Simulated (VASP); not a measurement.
Set up this calculation in VASP 6.6.1, as the native input.

```
Task                   : single point
Functional             : PBEsol
Potentials or basis    : VASP PAW PBE potentials, release 64 (Cd)
Cutoff                 : 500 eV
k mesh                 : 10 × 10 × 5
Occupations            : fermi-dirac, width 0.05 eV
Spin                   : no spin polarisation
Dipole correction      : no
Further INCAR settings : ALGO = Normal; EDIFF = 1e-06; NBANDS = 19
```

The structure of Cd lies in POSCAR:

```
Cd
1.0
    2.9720850000      0.0000000000      0.0000000000
   -1.4860430000      2.5739010000      0.0000000000
    0.0000000000      0.0000000000      5.4596800000
Cd
2
Direct
    0.3333330000      0.6666670000      0.2500000000
    0.6666670000      0.3333330000      0.7500000000
```

These files were run (other wordings do the same):

INCAR

```
SYSTEM = Cd
PREC = Accurate ; ENCUT = 500
EDIFF = 1E-6 ; ISMEAR = -1
SIGMA = 0.05 ; LREAL = .FALSE.
LASPH = .TRUE. ; NELM = 120
ALGO = Normal ; ISIF = 2
LWAVE = .FALSE. ; LCHARG = .FALSE.
GGA = PS ; NBANDS = 19
GGA_COMPAT = .FALSE.
```

KPOINTS

```
regular mesh
0
G
  10 10 5
  0 0 0
```

Potentials or basis: VASP PAW PBE potentials, release 64 (Cd).

The run is started by

```sh
$ cat potpaw_PBE.64/Cd/POTCAR > POTCAR
$ mpirun -np 1 vasp_std > vasp.out
```

It gave:

```json
{
  "Pressure": "0.3 GPa",
  "Band gap on the k mesh": "zero (bands 12 and 13 overlap by 3.79 eV)"
}
```

Caveat: the PAW data sets were made with another functional, which shifts forces and pressure a little.

Wall time 12 s on 1 thread of Intel Xeon 8481C, on a shared host, peak memory 0.17 GiB.
